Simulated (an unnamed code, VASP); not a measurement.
## Two plane-wave programs on Ta

```xyz
8
Lattice="5.3122 0.0000 0.0000 0.0000 5.3122 0.0000 0.0000 0.0000 5.3122" Properties=species:S:1:pos:R:3 pbc="T T T"
Ta    2.6561    2.6561    2.6561
Ta    0.0000    0.0000    0.0000
Ta    1.3280    0.0000    2.6561
Ta    2.6561    1.3280    0.0000
Ta    2.6561    3.9841    0.0000
Ta    3.9841    0.0000    2.6561
Ta    0.0000    2.6561    3.9841
Ta    0.0000    2.6561    1.3280
```

Alike in both runs: task single point; functional r2SCAN; k mesh 4 × 4 × 4; occupations gaussian, width 0.1 eV; no spin polarisation.

|  | VASP | unnamed code |
| --- | --- | --- |
| version | VASP 6.6.1 | unnamed code |
| potentials or method | VASP PAW PBE potentials, release 64 (Ta_pv) | scalar-relativistic, plane waves, PAW |
| plane-wave cutoff (eV) | 520 | 500 |
| valence electrons in the cell | 88 | 104 |

The unnamed code gave:

```
gap on the k mesh at the Fermi level (eV) : none
pressure (GPa)                            : -2.2
```

Question: Which values does VASP return?

Answer: gap on the k mesh at the Fermi level (eV): none; pressure (GPa): -1.7.

VASP's potentials were made for PBE, not for r2SCAN. A gap of «none» marks a metal or a gap that the smearing closes. VASP's potentials hold 88 valence electrons a cell and the unnamed code's 104, so a difference there can come from the potentials and not from the codes.

Neither program's run includes spin-orbit coupling.
